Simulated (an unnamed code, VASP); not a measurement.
AlGa3Sb4 in VASP and in the unnamed code

INCAR

```
SYSTEM = AlGa3Sb4
ALGO = Normal
EDIFF = 1E-7
ENCUT = 520
GGA = PS
ISIF = 2
ISMEAR = 0
KPAR = 4
LASPH = .True.
LCHARG = .False.
LREAL = .False.
LWAVE = .False.
NBANDS = 41
NELM = 100
PREC = Accurate
SIGMA = 0.01
```

The input KPOINTS:

```
k-points
0
Gamma
  8 6 6
  0 0 0
```

Contents of POSCAR:

```
AlGa3Sb4
1.0
    0.0000000000     -3.0379720181     -3.0846521183
    3.0370294869      6.0754457117     -3.0841461369
    6.0748618875     -3.0379074397      3.0845865476
Al Ga Sb
1 3 4
Direct
    0.7499458023      0.4999107313      0.2503117074
    0.5003117242      0.0005259477      0.5007536178
    0.2503856346      0.5003704900      0.7499881656
   -0.0005645415     -0.0006733590     -0.0009115320
    0.8127843417      0.6250862666      0.9362629054
    0.5611842553      0.1229138078      0.1870866652
    0.3129777716      0.6259929312      0.4389572802
    0.0629750121      0.1258731843      0.6875511904
```

Input for the unnamed code:

```yaml
crystal:
  lattice:
    - [0.0, -3.0379720181, -3.0846521183]
    - [3.0370294869, 6.0754457117, -3.0841461369]
    - [6.0748618875, -3.0379074397, 3.0845865476]
  atoms:
    - { symbol: Al, position: [0.7499458023, 0.4999107313, 0.2503117074] }
    - { symbol: Ga, position: [0.5003117242, 0.0005259477, 0.5007536178] }
    - { symbol: Ga, position: [0.2503856346, 0.50037049, 0.7499881656] }
    - { symbol: Ga, position: [-0.0005645415, -0.000673359, -0.000911532] }
    - { symbol: Sb, position: [0.8127843417, 0.6250862666, 0.9362629054] }
    - { symbol: Sb, position: [0.5611842553, 0.1229138078, 0.1870866652] }
    - { symbol: Sb, position: [0.3129777716, 0.6259929312, 0.4389572802] }
    - { symbol: Sb, position: [0.0629750121, 0.1258731843, 0.6875511904] }
basis:
  ecutwfc: 420
kpoints:
  mp_grid: { grid: [8, 6, 6] }
  band_path:
    path:
      - [[0.0, 0.0, 0.0], [-0.5, 0.0, 0.0]]
      - [[0.0, 0.0, -0.5], [0.0, 0.0, 0.0], [0.0, -0.5, 0.0]]
      - [[0.5, -0.5, 0.5], [0.0, 0.0, 0.0], [0.0, -0.5, 0.5]]
      - [[0.5, -0.5, 0.0], [0.0, 0.0, 0.0], [-0.5, 0.0, 0.5]]
    npoints: 10
hamiltonian:
  xc: pbesol
  pseudopotentials: { kind: paw, paw: { folder: soft_1 } }
scf:
  occupations: { method: gaussian, width: 0.01 }
  n_extra_bands: 10
output:
  forces: true
  stress: true
  eigenvalues: true
```

Alike in both runs: task single point; functional PBEsol; k mesh 8 × 6 × 6; occupations gaussian, width 0.01 eV; no spin polarisation.

|  | VASP | unnamed code |
| --- | --- | --- |
| version | VASP 6.6.1 | unnamed code |
| potentials or method | VASP PAW PBE potentials, release 64 (Al, Ga_d, Sb) | scalar-relativistic, plane waves, PAW |
| plane-wave cutoff (eV) | 520 | 420 |
| valence electrons in the cell | 62 | 102 |

```csv
,VASP,unnamed code,unnamed code less VASP
gap on the k mesh at the Fermi level (eV),0.23,0.23,-0.004
least direct gap on the mesh (eV),0.23,0.23,-0.004
pressure (GPa),0.6,0.4,-0.15
"traceless stress, the component that is largest in VASP (GPa)",-0.45,-0.45,-0.001
rms of the force components (eV/Å),0.007,0.000,-0.0068
```

VASP's potentials were made for PBE, not for PBEsol, and the unnamed code warns of the same on its side. Atom by atom the forces differ by 0.007 eV/Å (rms over components). VASP's potentials hold 62 valence electrons a cell and the unnamed code's 102, so a difference there can come from the potentials and not from the codes.

Neither program's run includes spin-orbit coupling.

Time and hardware:

- unnamed code: 22 s of wall time on 8 threads of an Intel Xeon Platinum 8488C (Sapphire Rapids), started by `dft run input.yaml --threads 8 --pin off --max-ram 22528MiB --backend cpu --events-out ev --progress --plain --runs-dir out`.

Each time is that of a single run on a host shared with other jobs, which can slow it. A time includes anything else that the run computed. The unnamed code was a development build. These times show the scale of the cost.
